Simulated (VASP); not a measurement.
A run of VASP 6.6.1 is set up as follows.

The input INCAR:

```
PREC = Accurate ; ENCUT = 520
EDIFF = 1E-6 ; ISMEAR = 0
SIGMA = 0.1 ; LREAL = F
LASPH = T ; NELM = 80
ALGO = Fast ; ISIF = 2
LWAVE = F ; LCHARG = T
GGA = PE ; LELF = T
LVHAR = T ; NBANDS = 23
```

KPOINTS

```
Automatic mesh
0
Gamma
  20 20 20
```

POSCAR

```
V2Se
1.0
   -1.6189420947      1.6189420947      4.0702318075
    1.6189420947     -1.6189420947      4.0702318075
    1.6189420947      1.6189420947     -4.0702318075
V Se
2 1
Direct
    0.6760597640      0.6760597640      0.0000000000
    0.3239402360      0.3239402360      0.0000000000
    0.0000000000      0.0000000000      0.0000000000
```

Potentials or basis: VASP PAW PBE potentials, release 64 (V_sv, Se).

Launch:

```console
$ cat potpaw_PBE.64/V_sv/POTCAR potpaw_PBE.64/Se/POTCAR > POTCAR
$ mpirun -np 1 vasp_std > vasp.out
```

Estimate the largest force.

0.010 eV/Å.

Predict the band gap on the k mesh.

zero (bands 16 and 17 overlap by 1.53 eV).

Forces in eV/Å, atoms in the order of the input:
```
V    0.000  0.000 -0.010
V    0.000  0.000  0.010
Se   0.000  0.000  0.000
```

Caveat: the run has no spin polarisation. With open d or f shells a metallic result of PBE can be an artefact of self-interaction; +U or a hybrid may open a gap.

Run time: the PBE single point behind this (3 atoms in its input) took 32 min (wall time) on one MPI rank of virtual AMD Turin. The host was shared with other jobs.
